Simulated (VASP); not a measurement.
A run of VASP 6.6.1 is set up as follows.

INCAR

```
SYSTEM = Tl2S
ALGO     = Normal         ! electronic algorithm
EDIFF    = 1E-6           ! SCF threshold, eV
ENCUT    = 500            ! plane-wave cutoff, eV
GGA      = CA             ! functional
GGA_COMPAT= .False.      
ISIF     = 2              ! what is computed and relaxed
ISMEAR   = -1             ! smearing method
LASPH    = .True.         ! aspherical terms in the spheres
LCHARG   = .False.        ! write CHGCAR
LREAL    = .False.        ! projectors in reciprocal space
LWAVE    = .False.        ! write WAVECAR
NBANDS   = 23             ! bands
NELM     = 120            ! most SCF steps
PREC     = Accurate       ! precision mode
SIGMA    = 0.05           ! smearing width, eV
```

File KPOINTS:

```
k-points
0
Gamma
  6 6 4
  0 0 0
```

POSCAR

```
Tl2S
1.0
    4.0500000000      0.0000000000      0.0000000000
   -2.0250000000      3.5074028853      0.0000000000
    0.0000000000      0.0000000000      6.0633330000
Tl S
2 1
Direct
    0.3333333333      0.6666666667      0.7258000000
    0.6666666667      0.3333333333      0.2742000000
    0.0000000000      0.0000000000      0.0000000000
```

Potentials or basis: VASP PAW LDA potentials, release 64 (Tl_d, S).

Launch:

```sh
$ cat potpaw_LDA.64/Tl_d/POTCAR potpaw_LDA.64/S/POTCAR > POTCAR
$ mpirun -np 1 vasp_std > vasp.out
```

Question: Predict the largest force.

Answer: 0.031 eV/Å.

Question: Estimate the pressure.

Answer: -1.0 GPa.

Question: What does it give for the band gap on the k mesh?

Answer: Zero (bands 16 and 17 overlap by 1.00 eV).

Forces in eV/Å, atoms in the order of the input:
```
Tl   0.000  0.000  0.031
Tl   0.000  0.000 -0.031
S    0.000  0.000  0.000
```

Caveat: spin-orbit coupling is left out, which moves the levels of the heavy elements.

Timing: the LDA single point behind this (3 atoms in its input) took 60 s of wall time on one MPI rank of Intel Xeon 8481C. The host was shared, so the time is rough.
